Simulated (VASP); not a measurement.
Wanted: the native input for a VASP 6.6.1 run.

```
Task                   : single point
Functional             : PBE
Potentials or basis    : VASP PAW PBE potentials, release 64 (Mg, S)
Cutoff                 : 600 eV
k mesh                 : 6 × 6 × 4
Occupations            : gaussian, width 0.1 eV
Spin                   : no spin polarisation
Dipole correction      : no
Further INCAR settings : ALGO = Normal; EDIFF = 1e-06; NBANDS = 16
```

The structure of MgS lies in POSCAR:

```
MgS
1.0
    3.6978439483      0.0000000000      0.0000000000
    0.0000000000      3.6978439483      0.0000000000
    0.0000000000      0.0000000000      5.2295410552
Mg S
2 2
Direct
    0.0000000000      0.0000000000      0.0000000000
    0.5000000000      0.5000000000      0.5000000000
    0.5000000000      0.5000000000      0.0000000000
    0.0000000000      0.0000000000      0.5000000000
```

The input as run:

INCAR

```
PREC     = Accurate       # precision mode
ENCUT    = 600            # plane-wave cutoff, eV
EDIFF    = 1E-6           # SCF threshold, eV
ISMEAR   = 0              # smearing method
SIGMA    = 0.1            # smearing width, eV
LREAL    = False          # projectors in reciprocal space
LASPH    = True           # aspherical terms in the spheres
NELM     = 120            # most SCF steps
ALGO     = Normal         # electronic algorithm
ISIF     = 2              # what is computed and relaxed
LWAVE    = False          # write WAVECAR
LCHARG   = False          # write CHGCAR
GGA      = PE             # functional
NBANDS   = 16             # bands
GGA_COMPAT= False
```

KPOINTS

```
regular mesh
0
Gamma
  6 6 4
```

Potentials or basis: VASP PAW PBE potentials, release 64 (Mg, S).

Launch:

```bash
$ cat potpaw_PBE.64/Mg/POTCAR potpaw_PBE.64/S/POTCAR > POTCAR
$ mpirun -np 1 vasp_std > vasp.out
```

It gave:

```json
{
 "Pressure": "-0.3 GPa",
 "Band gap on the k mesh": "2.74 eV"
}
```

Wall time 45 s on 1 thread of Intel Xeon 8481C, on a shared host, peak memory 0.2 GiB.
